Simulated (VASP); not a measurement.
# MgO (Fm-3m) in VASP: further runs

MgO is run at these levels: PBE; tasks: relaxation of cell and atoms, single point.

Program: VASP 6.6.1. These are calculated values, not measurements. Logs are shortened: lines on timing, memory, paths and dates and some standing lists are left out, and cuts for length are marked.

**1. The cell of the first run**

Symmetry: Fm-3m, No. 225, cubic system. The conventional cell has a = 4.086 Å, b = 4.086 Å, c = 4.086 Å, α = 90.00°, β = 90.00°, γ = 90.00°. Within 2.7 Å of Mg (site symmetry m-3m) lie 6 O at 2.04 Å. O (site symmetry m-3m) has 6 Mg at 2.04 Å within 2.7 Å.

**2. Relaxation of cell and atoms, PBE, target pressure 23.2 GPa, at which the enthalpy is minimised**

Input file INCAR:

```
SYSTEM = MgO
ALGO = Normal
EDIFF = 1E-7
EDIFFG = -0.002
ENCUT = 600
GGA = PE
GGA_COMPAT = .FALSE.
IBRION = 2
ISIF = 3
ISMEAR = 0
LASPH = .TRUE.
LCHARG = .FALSE.
LREAL = .FALSE.
LWAVE = .FALSE.
NELM = 120
NELMIN = 4
NSW = 100
PREC = Accurate
PSTRESS = 232.0
SIGMA = 0.02
```

Input file KPOINTS:

```
k-points
0
G
  10 10 10
  0 0 0
```

Input file POSCAR:

```
MgO
1.0
    0.0000000000      2.0431934091      2.0431934091
    2.0431934091      0.0000000000      2.0431934091
    2.0431934091      2.0431934091      0.0000000000
Mg O
1 1
Direct
    0.0000000000      0.0000000000      0.0000000000
    0.5000000000      0.5000000000      0.5000000000
```

Potentials or basis: VASP PAW PBE potentials, release 64 (Mg, O).

Run with:

```
cat potpaw_PBE.64/Mg/POTCAR potpaw_PBE.64/O/POTCAR > POTCAR
mpirun -np 1 vasp_std > vasp.out
```

OUTCAR:

```text
SYSTEM = MgO
   EDIFF = 1E-7
   EDIFFG = -0.002
   ENCUT = 600
   GGA = PE
   IBRION = 2
   ISIF = 3
   ISMEAR = 0
   LASPH = .TRUE.
   LREAL = .FALSE.
   NELM = 120
   NELMIN = 4
   NSW = 100
   PREC = Accurate
   PSTRESS = 232.0

 ion  position               nearest neighbor table
   1  0.000  0.000  0.000-   2 2.04   2 2.04   2 2.04   2 2.04   2 2.04   2 2.04
   2  0.500  0.500  0.500-   1 2.04   1 2.04   1 2.04   1 2.04   1 2.04   1 2.04

  LATTYP: Found a face centered cubic cell.
 ALAT       =     4.0863868182

  Lattice vectors:

 A1 = (   0.0000000000,   2.0431934091,   2.0431934091)
 A2 = (   2.0431934091,   0.0000000000,   2.0431934091)
 A3 = (   2.0431934091,   2.0431934091,   0.0000000000)

Analysis of symmetry for initial positions (statically):
=====================================================================
 Subroutine PRICEL returns:
 Original cell was already a primitive cell.

 Routine SETGRP: Setting up the symmetry group for a
 face centered cubic supercell.

 Subroutine GETGRP returns: Found 48 space group operations
 (whereof 48 operations were pure point group operations)
 out of a pool of 48 trial point group operations.

The static configuration has the point symmetry O_h .

Analysis of symmetry for dynamics (positions and initial velocities):
=====================================================================
 Subroutine PRICEL returns:
 Original cell was already a primitive cell.

 Routine SETGRP: Setting up the symmetry group for a
 face centered cubic supercell.

 Subroutine GETGRP returns: Found 48 space group operations
 (whereof 48 operations were pure point group operations)
 out of a pool of 48 trial point group operations.

The dynamic configuration has the point symmetry O_h .

 Subroutine INISYM returns: Found 48 space group operations
 (whereof 48 operations are pure point group operations),
 and found     1 'primitive' translations

----------------------------------------------------------------------------------------

                                     Primitive cell

  volume of cell :      17.0592

  direct lattice vectors                    reciprocal lattice vectors
     0.000000000  2.043193409  2.043193409    -0.244714963  0.244714963  0.244714963
     2.043193409  0.000000000  2.043193409     0.244714963 -0.244714963  0.244714963
     2.043193409  2.043193409  0.000000000     0.244714963  0.244714963 -0.244714963

  length of vectors
     2.889511830  2.889511830  2.889511830     0.423858750  0.423858750  0.423858750

  position of ions in fractional coordinates (direct lattice)
     0.000000000  0.000000000  0.000000000
     0.500000000  0.500000000  0.500000000

  ion indices of the primitive-cell ions
   primitive index   ion index
                 1           1
                 2           2

----------------------------------------------------------------------------------------

 KPOINTS: k-points

Automatic generation of k-mesh.
 Grid dimensions read from file:
 generate k-points for:   10   10   10

 Generating k-lattice:

  Cartesian coordinates                     Fractional coordinates (reciprocal lattice)
    -0.024471496  0.024471496  0.024471496     0.100000000  0.000000000  0.000000000
     0.024471496 -0.024471496  0.024471496     0.000000000  0.100000000  0.000000000
     0.024471496  0.024471496 -0.024471496     0.000000000  0.000000000  0.100000000

  Length of vectors
     0.042385875  0.042385875  0.042385875

  Shift w.r.t. Gamma in fractional coordinates (k-lattice)
     0.000000000  0.000000000  0.000000000

 Subroutine IBZKPT returns following result:
 ===========================================

 Found     47 irreducible k-points:

 Following reciprocal coordinates:
            Coordinates               Weight
  0.000000  0.000000  0.000000      1.000000
  0.100000  0.000000  0.000000      8.000000
  0.200000  0.000000  0.000000      8.000000
  0.300000  0.000000  0.000000      8.000000
  0.400000  0.000000  0.000000      8.000000
  0.500000  0.000000  0.000000      4.000000
[... 16 lines left out ...]
  0.300000  0.300000  0.000000      6.000000
  0.400000  0.300000  0.000000     24.000000
 [... further k-points ...]
   k-points           NKPTS =     47   k-points in BZ     NKDIM =     47   number of bands    NBANDS=      8
   number of dos      NEDOS =    301   number of ions     NIONS =      2
   total plane-waves  NPLWV =  13824
   dimension x,y,z NGX =    24 NGY =   24 NGZ =   24
   dimension x,y,z NGXF=    48 NGYF=   48 NGZF=   48
   ions per type =               1   1
   NGX,Y,Z   is equivalent  to a cutoff of  13.81, 13.81, 13.81 a.u.
   NGXF,Y,Z  is equivalent  to a cutoff of  27.62, 27.62, 27.62 a.u.
 SYSTEM =  MgO
   PREC   = accura    normal or accurate (medium, high low for compatibility)
   ISTART =      0    job   : 0-new  1-cont  2-samecut
   ICHARG =      2    charge: 1-file 2-atom 10-const
   ISPIN  =      1    spin polarized calculation?
   LNONCOLLINEAR =      F non collinear calculations
   LSORBIT =      F    spin-orbit coupling
   LASPH  =      T    aspherical Exc in radial PAW
   ENCUT  =  600.0 eV  44.10 Ry    6.64 a.u.   5.77  5.77  5.77*2*pi/ulx,y,z
   NELM   =    120;   NELMIN=  4; NELMDL= -5     # of ELM steps
   EDIFF  = 0.1E-06   stopping-criterion for ELM
   LREAL  =      F    real-space projection
   EDIFFG = -.2E-02   stopping-criterion for IOM
   NSW    =    100    number of steps for IOM
   IBRION =      2    ionic relax: 0-MD 1-quasi-New 2-CG
   NFREE  =      1    steps in history (QN), initial steepest desc. (CG)
   ISIF   =      3    stress and relaxation
   ISYM   =      2    0-nonsym 1-usesym 2-fastsym
   POTIM  = 0.5000    time-step for ionic-motion
   TEBEG  =    0.0;   TEEND  =   0.0 temperature during run
   PSTRESS=  232.0 pullay stress
   NELECT =       8.0000    total number of electrons
   NUPDOWN=      -1.0000    fix difference up-down
   EMIN   =  10.00;   EMAX   =-10.00  energy-range for DOS
   EFERMI =   0.00;   METHOD = LEGACY
   ISMEAR =     0;   SIGMA  =   0.02  broadening in eV -4-tet -1-fermi 0-gaus
   EFERMI_NEDOS =   21; number of points for ismear=-14 and -15
   IALGO  =     38    algorithm
   IMIX   =      4    mixing-type and parameters
     AMIX     =   0.40;   BMIX     =  1.00
     AMIX_MAG =   1.60;   BMIX_MAG =  1.00
  volume/ion in A,a.u.               =       8.53        57.56
  Fermi-wavevector in a.u.,A,eV,Ry     =   1.271897  2.403537 22.010451  1.617723
  Thomas-Fermi vector in A             =   2.404805
   LORBIT       =      0    0 simple, 1 ext, 2 COOP (PROOUT), +10 PAW based schemes
   GGA     = PE    functional components
   LHFCALC =     F    Hartree Fock is set to
   AEXX    =    0.0000 exact exchange contribution
   IVDW    =     0    specifies the selected vdW correction
   LEPSILON=     F    determine dielectric tensor
   LRPA    =     F    only Hartree local field effects (RPA)
 conjugate gradient relaxation of ions
 non-spin polarized calculation
 Gauss-broadening in eV      SIGMA  =   0.02
  energy-cutoff  :      600.00
  volume of cell :       17.06
 maximum number of plane-waves:       588
   NGX = 11   NGY = 11   NGZ = 11

--------------------------------------- Ionic step        1  -------------------------------------------

 number of electron       7.9999997 magnetization

 Free energy of the ion-electron system (eV)
  ---------------------------------------------------
  ext. energy  EPLUGINS =         0.00000000
  ---------------------------------------------------
  free energy    TOTEN  =       -11.78092349 eV

  energy without entropy =      -11.78092349  energy(sigma->0) =      -11.78092349

------------------------ aborting loop because EDIFF is reached ----------------------------------------

  FORCE on cell =-STRESS in cart. coord.  units (eV):
  Direction    XX          YY          ZZ          XY          YZ          ZX
  --------------------------------------------------------------------------------------
  -------------------------------------------------------------------------------------
  Total        2.3474662      2.3474662      2.3474662      0.0000000      0.0000000      0.0000000
  in kB      220.4710122    220.4710122    220.4710122      0.0000000      0.0000000      0.0000000
  external PRESSURE =     -11.5289878 kB  Pullay stress =     232.0000000 kB
[... 61 lines left out ...]
  enthalpy is  TOTEN    =        -9.3107714254 eV   P V=        2.4483429890

--------------------------------------- Ionic step        3  -------------------------------------------

 number of electron       7.9999997 magnetization

 Free energy of the ion-electron system (eV)
  ---------------------------------------------------
  ext. energy  EPLUGINS =         0.00000000
  ---------------------------------------------------
  free energy    TOTEN  =       -11.76952364 eV

  energy without entropy =      -11.76952364  energy(sigma->0) =      -11.76952364

 E-fermi :   4.0477     XC(G=0): -11.5404

 val. band max:        3.9415843730   @ k =   0.0000   0.0000   0.0000
 cond. band min:       9.6578137886   @ k =   0.0000   0.0000   0.0000
 fundamental gap:      5.7162294156
 Fermi energy:         4.0476865324

 k-point     1 :       0.0000    0.0000    0.0000
  band No.  band energies     occupation
      1     -13.8410      2.00000
      2       3.9416      2.00000
      3       3.9416      2.00000
      4       3.9416      2.00000
      5       9.6578      0.00000
      6      20.2819      0.00000
      7      20.2819      0.00000
      8      20.2819      0.00000
[... 243 lines left out ...]
 k-point    24 :       0.4000    0.3000    0.0000
  band No.  band energies     occupation
      1     -12.3733      2.00000
      2       0.0429      2.00000
      3       2.4943      2.00000
      4       2.7383      2.00000
      5      14.1519      0.00000
      6      14.7716      0.00000
      7      18.6013      0.00000
      8      23.4140      0.00000

 [... further k-points ...]
[... 5 lines left out ...]
  --------------------------------------------------------------------------------------
  -------------------------------------------------------------------------------------
  Total        2.4586464      2.4586464      2.4586464     -0.0000000      0.0000000      0.0000000
  in kB      232.0108456    232.0108456    232.0108456     -0.0000000      0.0000000      0.0000000
  external PRESSURE =       0.0108456 kB  Pullay stress =     232.0000000 kB
[... 17 lines left out ...]
  FREE ENERGIE OF THE ION-ELECTRON SYSTEM (eV)
  ---------------------------------------------------
  free  energy   TOTEN  =       -11.7695236387 eV

  energy  without entropy=      -11.7695236387  energy(sigma->0) =      -11.76952364

  enthalpy is  TOTEN    =        -9.3109921603 eV   P V=        2.4585314784

 reached required accuracy - stopping structural energy minimisation
```

Wall time 15 s (1 thread of Intel Xeon (Emerald Rapids), shared host); peak memory 0.15 GiB.

What came out:

* Free energy: -11.7695 eV
* Relaxed volume: 8.49 Å³/atom
* Relaxed cell: a = 2.885 Å, b = 2.885 Å, c = 2.885 Å, α = 60.00°, β = 60.00°, γ = 60.00°
* Space group after relaxing (to 0.1 Å): Fm-3m (No. 225)
* Energy change on relaxing (the run minimises the enthalpy): +5.7 meV/atom
* Ionic steps: 3
* Pressure after relaxing: 23.2 GPa
* Band gap on the k mesh: 5.72 eV

The path:
| step | energy change (eV) | largest force (eV/Å) | pressure (GPa) | volume (Å³) |
| --- | --- | --- | --- | --- |
| 1 | 0.0000 | 0.0000 | 22.05 | 17.06 |
| 2 | 0.0218 | 0.0000 | 24.22 | 16.91 |
| 3 | 0.0114 | 0.0000 | 23.20 | 16.98 |

Final structure:
```xyz
2
Lattice="0.0000 2.0400 2.0400 2.0400 0.0000 2.0400 2.0400 2.0400 0.0000" Properties=species:S:1:pos:R:3 pbc="T T T"
Mg    0.0000    0.0000    0.0000
O     2.0400    2.0400    2.0400
```

Caveat: the cell is relaxed towards a set pressure, so the run minimises the enthalpy, not the energy.

**3. Single point, PBE**

Input file INCAR:

```
SYSTEM = MgO
PREC = Accurate
ENCUT = 600
EDIFF = 1E-6
ISMEAR = 0
SIGMA = 0.02
LREAL = .False.
LASPH = .True.
NELM = 120
ALGO = Normal
ISIF = 2
LWAVE = .False.
LCHARG = .False.
GGA = PE
NBANDS = 11
GGA_COMPAT = .False.
```

Input file KPOINTS:

```
regular mesh
0
Gamma
  10 10 10
  0 0 0
```

POSCAR is that of step 2.

Potentials or basis: VASP PAW PBE potentials, release 64 (Mg, O).

Run with:

```
cat potpaw_PBE.64/Mg/POTCAR potpaw_PBE.64/O/POTCAR > POTCAR
mpirun -np 1 vasp_std > vasp.out
```

Wall time 6.6 s (1 thread of Intel Xeon 8481C, shared host); peak memory 0.14 GiB.

Results (log left out):

* Free energy: -11.7809 eV
* Pressure: 22.0 GPa
* Band gap on the k mesh: 5.66 eV

Levels at points of the mesh, in eV from the valence-band top:
```csv
k point,band 1,band 2,band 3,band 4,band 5,band 6,band 7,band 8
"(0.00, 0.00, 0.00)",-17.76,0.00,0.00,0.00,5.66,16.31,16.31,16.31
"(0.50, 0.00, 0.00)",-16.23,-5.03,-0.76,-0.76,8.49,13.66,17.27,17.27
"(0.50, 0.50, 0.00)",-15.94,-4.47,-1.48,-1.48,9.21,11.00,14.10,20.41
```

Caveat: the cell stands under pressure.

**4. Relaxation of cell and atoms, PBE, target pressure 23.2 GPa, at which the enthalpy is minimised**

This run uses another cell than the first one, of 9.37 Å³/atom.

Input file INCAR:

```
PREC = Accurate
ENCUT = 600
EDIFF = 1E-7
ISMEAR = 0
SIGMA = 0.02
LREAL = False
LASPH = True
NELM = 120
ALGO = Normal
ISIF = 3
LWAVE = False
LCHARG = False
GGA = PE
IBRION = 2
NSW = 100
EDIFFG = -0.002
PSTRESS = 232.0
GGA_COMPAT = False
NELMIN = 4
```

Input file KPOINTS:

```
Automatic mesh
0
Gamma
  10 10 10
```

Input file POSCAR:

```
MgO
1.0
    0.0000000000      2.1085000000      2.1085000000
    2.1085000000      0.0000000000      2.1085000000
    2.1085000000      2.1085000000      0.0000000000
Mg O
1 1
Direct
    0.0000000000      0.0000000000      0.0000000000
    0.5000000000      0.5000000000      0.5000000000
```

Run with:

```
cat potpaw_PBE.64/Mg/POTCAR potpaw_PBE.64/O/POTCAR > POTCAR
mpirun -np 1 vasp_std > vasp.out
```

It took 17 s on 1 thread of Intel Xeon 8481C, shared host; peak memory 0.15 GiB.

Results (log left out):

```yaml
Free_energy: -11.7739 eV
Relaxed_volume: 8.49 Å³/atom
Relaxed_cell: a = 2.885 Å, b = 2.885 Å, c = 2.885 Å, α = 60.00°, β = 60.00°, γ = 60.00°
Space_group_after_relaxing_to_0.1_Å: Fm-3m (No. 225)
Energy_change_on_relaxing_the_run_minimises_the_enthalpy: +68.4 meV/atom
Ionic_steps: 6
Pressure_after_relaxing: 23.2 GPa
Band_gap_on_the_k_mesh: 5.72 eV
```

The path:
| step | energy change (eV) | largest force (eV/Å) | pressure (GPa) | volume (Å³) |
| --- | --- | --- | --- | --- |
| 1 | 0.0000 | 0.0000 | 3.12 | 18.75 |
| 2 | 0.3928 | 0.0000 | 44.49 | 15.74 |
| 3 | 0.1345 | 0.0000 | 22.99 | 16.99 |
| 4 | 0.1394 | 0.0000 | 23.48 | 16.95 |
| 5 | 0.1347 | 0.0000 | 23.00 | 16.99 |
| 6 | 0.1367 | 0.0000 | 23.20 | 16.97 |

Final structure:
```
Mg O
1.0
     0.00000    2.03974    2.03974
     2.03974    0.00000    2.03974
     2.03974    2.03974    0.00000
Mg O
1 1
Direct
  0.00000 0.00000 0.00000
  0.50000 0.50000 0.50000
```

Levels at points of the mesh, in eV from the valence-band top:
| k point | band 2 | band 3 | band 4 | band 5 | band 6 | band 7 |
| --- | --- | --- | --- | --- | --- | --- |
| (0.00, 0.00, 0.00) | 0.00 | 0.00 | 0.00 | 5.72 | 16.34 | 16.34 |
| (0.50, 0.00, 0.00) | -5.06 | -0.77 | -0.77 | 8.53 | 13.72 | 17.33 |
| (0.50, 0.50, 0.00) | -4.49 | -1.49 | -1.49 | 9.22 | 11.06 | 14.16 |

Caveat: the cell is relaxed towards a set pressure, so the run minimises the enthalpy, not the energy. A hybrid or GW would open this gap; PBE tends to underestimate it.

**5. Summary**

| task | cell | gap on the mesh (eV) | pressure (GPa) |
| --- | --- | --- | --- |
| relaxation of cell and atoms | relaxed to 23.2 GPa from a = 2.890 Å, angles 60.0°, 2 atoms | 5.72 | 23.2 |
| single point | a = 2.890 Å, angles 60.0°, 2 atoms | 5.66 | 22.0 |
| relaxation of cell and atoms | relaxed to 23.2 GPa from a = 2.982 Å, angles 60.0°, 2 atoms | 5.72 | 23.2 |

Alike in all rows: level PBE; potentials or basis VASP PAW PBE potentials, release 64 (Mg, O); no spin polarisation; k mesh 10 × 10 × 10; cutoff (eV) 600; smearing gaussian 0.02 eV.

Caveats: the cell is relaxed towards a set pressure, so the run minimises the enthalpy, not the energy (at least some runs); the cell stands under pressure (at least some runs).

Absolute energies hang on the potentials; compare differences alone.
